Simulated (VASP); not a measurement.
## CuO: elastic constants with PBEsol

Crystal: CuO.

```xyz
2
Lattice="2.8363 0.0000 0.0000 -1.4182 2.4563 0.0000 0.0000 0.0000 2.7681" Properties=species:S:1:pos:R:3 pbc="T T T"
Cu    0.0000    0.0000    0.0000
O     1.4182    0.8188    1.3841
```

```yaml
Program: VASP 6.6.1
Task: elastic constants
Functional: PBEsol
Potentials_or_basis: VASP PAW PBE potentials, release 64 (Cu, O)
Cutoff: 600 eV
k_mesh: 9 × 9 × 8
Occupations: fermi-dirac, width 0.05 eV
Spin: no spin polarisation
Dipole_correction: no
Ions_in_elastic_constants: relaxed
Further_INCAR_settings: ALGO = Normal; EDIFF = 1e-08; NBANDS = 16; IBRION = 6; POTIM = 0.015; NSW = 1; ISIF = 3
```

```json
{
 "Voigt bulk modulus": "152 GPa",
 "Highest phonon frequency at Γ, LO-TO splitting left out": "260 cm⁻¹",
 "Most unstable mode": "154i cm⁻¹"
}
```

Phonon frequencies in cm⁻¹ (negative: imaginary):
```csv
q point,frequencies
"(0.000, 0.000, 0.000)",-154 -154 0 0 0 260
```

Elastic tensor in Voigt notation (GPa, in the Cartesian axes of the cell as first typed):
```
232 103  89   0   0   0
103 232  89   0   0   0
 89  89 345   0   0   0
  0   0   0 -12   0   0
  0   0   0   0 -12   0
  0   0   0   0   0  65
```

Clamped-ion elastic tensor (GPa):
```
232 103  89   0   0   0
103 232  89   0   0   0
 89  89 345   0   0   0
  0   0   0 -12   0   0
  0   0   0   0 -12   0
  0   0   0   0   0  65
```

Run time: 14 min on 1 thread of Intel Xeon 8259CL, on a shared host, peak memory 0.29 GiB.

Pressure term: the pressures along x, y and z are −5.3, −5.3 and −16.9 GPa, from the first "in kB" line of OUTCAR. By the convention of its IBRION = 6 tables, VASP leaves the pressure out of the nine constants of the upper-left block (C11, C12, …, C33). The slopes of stress against strain, which give the moduli and decide stability, include it. So each of those nine had the mean of the pressures along its two axes added, and the others, such as C44, are unchanged. For a stress that isn't hydrostatic this is approximate, and the constants may still be off by about 12 GPa. That makes C11 232 GPa in place of 238, and the Voigt bulk modulus 152 GPa in place of 161.

Caveat: the cell is under stress, which shifts elastic constants; some modes are imaginary; the elastic tensor has a negative eigenvalue, so either the cell is unstable as it stands or the mesh is too thin; the PAW data sets were made with another functional, which shifts forces and pressure a little.
